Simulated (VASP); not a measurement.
# AlN: single point with PBE+D3(BJ)

The system is AlN, a slab with vacuum.

```
CELL_PARAMETERS angstrom
3.27800 0.00000 0.00000
-1.63900 2.83883 0.00000
0.00000 0.00000 28.00000
ATOMIC_POSITIONS crystal
Al 0.33333 0.66667 0.50511
N 0.66667 0.33333 0.49489
```

| Item | Value |
| --- | --- |
| Program | VASP 6.6.1 |
| Task | single point |
| Functional | PBE |
| Dispersion | D3(BJ) |
| Potentials or basis | VASP PAW PBE potentials, release 64 (Al, N) |
| Cutoff | 520 eV |
| k mesh | 9 × 9 × 1 |
| Occupations | gaussian, width 0.02 eV |
| Spin | no spin polarisation |
| Dipole correction | yes |
| Further INCAR settings | ALGO = Normal; EDIFF = 1e-06; NBANDS = 11; NELMDL = -8 |

- Largest force: 1.785 eV/Å
- Band gap on the k mesh: 2.09 eV (least direct gap 2.76 eV)
- Dispersion energy per atom: -0.083 eV

Forces in eV/Å, atoms in the order of the input:
```
Al   0.000  0.000 -1.785
N    0.000  0.000  1.785
```

Levels at points of the mesh, in eV from the valence-band top:
```csv
k point,band 1,band 2,band 3,band 4,band 5,band 6,band 7,band 8,band 9
"(0.00, 0.00, 0.00)",-13.24,-2.14,-0.67,-0.67,2.09,4.41,4.90,5.59,6.03
```

Wall time 58 s on 1 thread of Intel(R) Xeon(R) Processor (Emerald Rapids) (shared host), peak memory 0.34 GiB.
